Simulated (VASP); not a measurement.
Write the native input for VASP 6.6.1 that does the following.

```
Task                   : single point
Functional             : r2SCAN
Potentials or basis    : VASP PAW PBE potentials, release 64 (Na_pv)
Cutoff                 : 550 eV
k mesh                 : 7 × 7 × 7, shifted
Occupations            : methfessel-paxton, width 0.1542 eV
Spin                   : no spin polarisation
Dipole correction      : no
Further INCAR settings : ALGO = Normal; EDIFF = 1e-06; NBANDS = 10
```

Crystal: Na.

```
Na
1.0
    -1.89614    1.86883    1.53668
     1.87007   -1.92033    1.56757
     1.90318    1.92737   -1.59923
Na
1
Cartesian
  0.1199 0.1849 0.1274
```

One way to write it, as run:

POSCAR

```
Na
1.0
   -1.8961380000      1.8688280000      1.5366770000
    1.8700710000     -1.9203310000      1.5675690000
    1.9031810000      1.9273740000     -1.5992300000
Na
1
Direct
    0.0915630000      0.0743380000      0.0812010000
```

INCAR.step1

```
  PREC = Accurate
  ENCUT = 550
  ISMEAR = 1
  SIGMA = 0.1542
  LREAL = False
  LASPH = True
  NELM = 120
  NBANDS = 10
  GGA = PE
  ALGO = Normal
  EDIFF = 1E-5
  LWAVE = True
  LCHARG = False
  GGA_COMPAT = False
```

INCAR.step2

```
  PREC = Accurate
  ENCUT = 550
  EDIFF = 1E-6
  ISMEAR = 1
  SIGMA = 0.1542
  LREAL = False
  LASPH = True
  NELM = 120
  ALGO = Normal
  ISIF = 2
  LWAVE = False
  LCHARG = False
  METAGGA = R2SCAN
  LMIXTAU = True
  NBANDS = 10
  ISTART = 1
  GGA_COMPAT = False
```

KPOINTS

```
Automatic mesh
0
Gamma
  7 7 7
  0.5 0.5 0.5
```

Potentials or basis: VASP PAW PBE potentials, release 64 (Na_pv).

The run is started by

```bash
$ cat potpaw_PBE.64/Na_pv/POTCAR > POTCAR
$ cp INCAR.step1 INCAR
$ mpirun -np 1 vasp_std > vasp.out
$ cp INCAR.step2 INCAR
$ mpirun -np 1 vasp_std > vasp.out
```

Results of the run:

```
Pressure               : 10.7 GPa
Band gap on the k mesh : zero (an odd number of electrons rules out a gap without spin polarisation)
```

Caveat: the k points lie up to 0.37 Å⁻¹ apart, too coarse for converged energies and pressures of a metal; the PAW data sets were made with another functional, which shifts forces and pressure a little.

Wall time 67 s on 1 thread of Intel Xeon 8481C, on a shared host, peak memory 0.16 GiB.
